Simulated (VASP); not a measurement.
# RaF2: equation of state with PBE

Crystal: RaF2.

```
Ra F
1.0
     0.00000    3.18400    3.18400
     3.18400    0.00000    3.18400
     3.18400    3.18400    0.00000
Ra F
1 2
Direct
  0.00000 0.00000 0.00000
  0.75000 0.75000 0.75000
  0.25000 0.25000 0.25000
```

```yaml
Program: VASP 6.6.1
Task: equation of state
Functional: PBE
Potentials_or_basis: VASP PAW PBE potentials, release 64 (Ra_sv, F)
Cutoff: 520 eV
k_mesh: 7 × 7 × 7
Occupations: fermi-dirac, width 0.05 eV
Spin: no spin polarisation
```

```
Equilibrium volume                      : 22.34 Å³/atom
Bulk modulus                            : 49 GPa
Pressure derivative of the bulk modulus : 5.1 (rough: it moves with the points fitted)
```

Energy against volume, from the lowest point:
| volume (Å³/atom) | energy (meV/atom) |
| --- | --- |
| 20.659 | 22.49 |
| 21.089 | 11.94 |
| 21.519 | 4.89 |
| 21.950 | 1.06 |
| 22.380 | 0.00 |
| 22.810 | 1.43 |

All runs of the series together: 3.8 min on 1 thread of Intel(R) Xeon(R) Platinum 8488C (Sapphire Rapids), with other jobs on the host.

 Zero-point motion and thermal expansion aren't in these numbers.
